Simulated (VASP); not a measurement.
# InAs (F-43m) in VASP: single point with PBE

Aim: the single point of InAs with PBE.

All numbers are computed with VASP 6.6.1; they aren't measurements. Logs are shortened: lines on timing, memory, paths and dates and some standing lists are left out, and cuts for length are marked.

**1. The cell of the first run**

It takes space group F-43m (No. 216, cubic). Conventional cell: a = 6.187 Å, b = 6.187 Å, c = 6.187 Å, α = 90.00°, β = 90.00°, γ = 90.00°. Within 3.5 Å of In (site symmetry -43m) lie 4 As at 2.68 Å. As (site symmetry -43m) has 4 In at 2.68 Å within 3.5 Å.

**2. Single point, PBE**

File INCAR:

```
SYSTEM = InAs
  PREC = Accurate
  ENCUT = 500
  EDIFF = 1E-6
  ISMEAR = 0
  SIGMA = 0.1
  LREAL = .FALSE.
  LASPH = .TRUE.
  NELM = 120
  ALGO = Normal
  ISIF = 2
  LWAVE = .FALSE.
  LCHARG = .FALSE.
  GGA = PE
  NBANDS = 16
  GGA_COMPAT = .FALSE.
```

File KPOINTS:

```
Automatic mesh
0
G
  10 10 10
  0 0 0
```

File POSCAR:

```
InAs
1.0
    0.0000000000      3.0932846168      3.0932846168
    3.0932846168      0.0000000000      3.0932846168
    3.0932846168      3.0932846168      0.0000000000
In As
1 1
Direct
    0.0000000000      0.0000000000      0.0000000000
    0.2500000000      0.2500000000      0.2500000000
```

Potentials or basis: VASP PAW PBE potentials, release 64 (In_d, As).

Run with:

```sh
$ cat potpaw_PBE.64/In_d/POTCAR potpaw_PBE.64/As/POTCAR > POTCAR
$ mpirun -np 1 vasp_std > vasp.out
```

OUTCAR:

```text
SYSTEM = InAs
   PREC = Accurate
   ENCUT = 500
   EDIFF = 1E-6
   ISMEAR = 0
   LREAL = .FALSE.
   LASPH = .TRUE.
   NELM = 120
   ISIF = 2
   GGA = PE

 ion  position               nearest neighbor table
   1  0.000  0.000  0.000-   2 2.68   2 2.68   2 2.68   2 2.68
   2  0.250  0.250  0.250-   1 2.68   1 2.68   1 2.68   1 2.68

  LATTYP: Found a face centered cubic cell.
 ALAT       =     6.1865692336

  Lattice vectors:

 A1 = (   0.0000000000,   3.0932846168,   3.0932846168)
 A2 = (   3.0932846168,   0.0000000000,   3.0932846168)
 A3 = (   3.0932846168,   3.0932846168,   0.0000000000)

Analysis of symmetry for initial positions (statically):
=====================================================================
 Subroutine PRICEL returns:
 Original cell was already a primitive cell.

 Routine SETGRP: Setting up the symmetry group for a
 face centered cubic supercell.

 Subroutine GETGRP returns: Found 24 space group operations
 (whereof 24 operations were pure point group operations)
 out of a pool of 48 trial point group operations.

The static configuration has the point symmetry T_d .

Analysis of symmetry for dynamics (positions and initial velocities):
=====================================================================
 Subroutine PRICEL returns:
 Original cell was already a primitive cell.

 Routine SETGRP: Setting up the symmetry group for a
 face centered cubic supercell.

 Subroutine GETGRP returns: Found 24 space group operations
 (whereof 24 operations were pure point group operations)
 out of a pool of 48 trial point group operations.

The dynamic configuration has the point symmetry T_d .

 Subroutine INISYM returns: Found 24 space group operations
 (whereof 24 operations are pure point group operations),
 and found     1 'primitive' translations

----------------------------------------------------------------------------------------

                                     Primitive cell

  volume of cell :      59.1956

  direct lattice vectors                    reciprocal lattice vectors
     0.000000000  3.093284617  3.093284617    -0.161640477  0.161640477  0.161640477
     3.093284617  0.000000000  3.093284617     0.161640477 -0.161640477  0.161640477
     3.093284617  3.093284617  0.000000000     0.161640477  0.161640477 -0.161640477

  length of vectors
     4.374565057  4.374565057  4.374565057     0.279969518  0.279969518  0.279969518

  position of ions in fractional coordinates (direct lattice)
     0.000000000  0.000000000  0.000000000
     0.250000000  0.250000000  0.250000000

[... 77 lines left out ...]
   LREAL  =      F    real-space projection
   EDIFFG = 0.1E-04   stopping-criterion for IOM
   NSW    =      0    number of steps for IOM
   IBRION =     -1    ionic relax: 0-MD 1-quasi-New 2-CG
   NFREE  =      0    steps in history (QN), initial steepest desc. (CG)
   ISIF   =      2    stress and relaxation
   ISYM   =      2    0-nonsym 1-usesym 2-fastsym
   POTIM  = 0.5000    time-step for ionic-motion
   TEBEG  =    0.0;   TEEND  =   0.0 temperature during run
   PSTRESS=    0.0 pullay stress
   NELECT =      18.0000    total number of electrons
   NUPDOWN=      -1.0000    fix difference up-down
   EMIN   =  10.00;   EMAX   =-10.00  energy-range for DOS
   EFERMI =   0.00;   METHOD = LEGACY
   ISMEAR =     0;   SIGMA  =   0.10  broadening in eV -4-tet -1-fermi 0-gaus
   EFERMI_NEDOS =   21; number of points for ismear=-14 and -15
   IALGO  =     38    algorithm
   IMIX   =      4    mixing-type and parameters
     AMIX     =   0.40;   BMIX     =  1.00
     AMIX_MAG =   1.60;   BMIX_MAG =  1.00
  volume/ion in A,a.u.               =      29.60       199.74
  Fermi-wavevector in a.u.,A,eV,Ry     =   1.100869  2.080341 16.489082  1.211913
  Thomas-Fermi vector in A             =   2.237287
   LORBIT       =      0    0 simple, 1 ext, 2 COOP (PROOUT), +10 PAW based schemes
   GGA     = PE    functional components
   LHFCALC =     F    Hartree Fock is set to
   AEXX    =    0.0000 exact exchange contribution
   IVDW    =     0    specifies the selected vdW correction
   LEPSILON=     F    determine dielectric tensor
   LRPA    =     F    only Hartree local field effects (RPA)
 non-spin polarized calculation
 Gauss-broadening in eV      SIGMA  =   0.10
  energy-cutoff  :      500.00
  volume of cell :       59.20
 maximum number of plane-waves:      1524
   NGX = 15   NGY = 15   NGZ = 15

 number of electron      18.0000010 magnetization

 Free energy of the ion-electron system (eV)
  ---------------------------------------------------
  ext. energy  EPLUGINS =         0.00000000
  ---------------------------------------------------
  free energy    TOTEN  =        -7.71917371 eV

  energy without entropy =       -7.71894654  energy(sigma->0) =       -7.71906013

 E-fermi :   3.8875     XC(G=0):  -8.7963

 val. band max:        3.8405456601   @ k =   0.0000   0.0000   0.0000
 cond. band min:       4.5863820195   @ k =   0.1000   0.0000   0.0000
 fundamental gap:      0.7458363594
 Fermi energy:         3.8875408088

 k-point     1 :       0.0000    0.0000    0.0000
  band No.  band energies     occupation
      1     -10.4265      2.00000
      2     -10.4265      2.00000
      3     -10.4265      2.00000
      4     -10.3267      2.00000
      5     -10.3267      2.00000
      6      -7.6008      2.00000
[... 433 lines left out ...]
      3     -10.3779      2.00000
      4     -10.3463      2.00000
      5     -10.3131      2.00000
      6      -6.3282      2.00000
[... 8 lines left out ...]
     15      14.7108      0.00000
     16      15.4770      0.00000

 [... further k-points ...]

------------------------ aborting loop because EDIFF is reached ----------------------------------------

  FORCE on cell =-STRESS in cart. coord.  units (eV):
  Direction    XX          YY          ZZ          XY          YZ          ZX
  --------------------------------------------------------------------------------------
  -------------------------------------------------------------------------------------
  Total        0.0163171      0.0163171      0.0163171      0.0000000      0.0000000      0.0000000
  in kB        0.4416347      0.4416347      0.4416347      0.0000000      0.0000000      0.0000000
  external PRESSURE =       0.4416347 kB  Pullay stress =       0.0000000 kB

 VOLUME and BASIS-vectors are now :
 -----------------------------------------------------------------------------
  energy-cutoff  :      500.00
  volume of cell :       59.20
      direct lattice vectors                 reciprocal lattice vectors
     0.000000000  3.093284617  3.093284617    -0.161640477  0.161640477  0.161640477
     3.093284617  0.000000000  3.093284617     0.161640477 -0.161640477  0.161640477
     3.093284617  3.093284617  0.000000000     0.161640477  0.161640477 -0.161640477

 POSITION                                       TOTAL-FORCE (eV/Angst)
 -----------------------------------------------------------------------------------
      0.00000      0.00000      0.00000         0.000000      0.000000      0.000000
      1.54664      1.54664      1.54664        -0.000000     -0.000000     -0.000000
 -----------------------------------------------------------------------------------
    total drift:                               -0.000000     -0.000000      0.000000

  FREE ENERGIE OF THE ION-ELECTRON SYSTEM (eV)
  ---------------------------------------------------
  free  energy   TOTEN  =        -7.7191737104 eV

  energy  without entropy=       -7.7189465450  energy(sigma->0) =       -7.71906013
```

Run time: 19 s. Hardware: 1 thread of Intel Xeon 8481C, shared host; peak memory 0.2 GiB.

What came out:

```
Free energy            : -7.7192 eV
Pressure               : 0.0 GPa
Band gap on the k mesh : zero (filled and empty bands touch)
```

Levels at points of the mesh, in eV from the Fermi level:
| k point | band 6 | band 7 | band 8 | band 9 | band 10 | band 11 | band 12 | band 13 |
| --- | --- | --- | --- | --- | --- | --- | --- | --- |
| (0.00, 0.00, 0.00) | -11.49 | -0.59 | -0.05 | -0.05 | -0.05 | 3.83 | 3.83 | 3.83 |
| (0.50, 0.00, 0.00) | -10.22 | -5.48 | -0.94 | -0.94 | 0.77 | 4.59 | 4.59 | 6.71 |
| (0.50, 0.50, 0.00) | -9.75 | -5.60 | -2.15 | -2.15 | 1.61 | 1.99 | 8.71 | 8.75 |

Caveat: semilocal functionals underestimate gaps, and a narrow one can read as zero; spin-orbit coupling is left out, which moves the levels of the heavy elements.

The gap in the log of VASP goes by the Fermi energy; the results here count the filled bands.